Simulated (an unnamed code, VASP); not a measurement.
Two plane-wave programs on SnO

```
CELL_PARAMETERS angstrom
3.93972 0.00000 0.00000
0.00000 3.37629 0.00000
0.00000 0.00000 22.82681
ATOMIC_POSITIONS crystal
Sn 0.12895 0.25000 0.31382
Sn 0.62895 0.75000 0.19714
Sn 0.12895 0.00000 0.61449
Sn 0.62895 0.50000 0.49781
O 0.43105 0.75000 0.28463
O 0.93105 0.25000 0.22632
O 0.43105 0.50000 0.58530
O 0.93105 0.00000 0.52700
```

Alike in both runs: task single point; functional PBE; dispersion D3(BJ); k mesh 7 × 8 × 1; occupations gaussian, width 0.05 eV; no spin polarisation.

|  | VASP | unnamed code |
| --- | --- | --- |
| version | VASP 6.6.1 | unnamed code |
| potentials or method | VASP PAW PBE potentials, release 64 (Sn_d, O) | scalar-relativistic, plane waves, PAW |
| plane-wave cutoff (eV) | 520 | 420 |
| valence electrons in the cell | 80 | 80 |

```csv
,VASP,unnamed code,unnamed code less VASP
gap on the k mesh at the Fermi level (eV),2.37,2.38,+0.014
least direct gap on the mesh (eV),2.48,2.49,+0.014
rms of the force components (eV/Å),0.057,0.029,-0.0286
```

Cost of the runs:

- unnamed code: 52 s of wall time on 2 threads of an Arm Neoverse N1, started by `dft run input.yaml --threads 2 --pin off --max-ram 6144MiB --backend cpu --events-out ev --progress --plain --runs-dir out`.

Each run was timed once on a shared host, so it is rough. A time includes anything else that the run computed. The unnamed code was a development build.
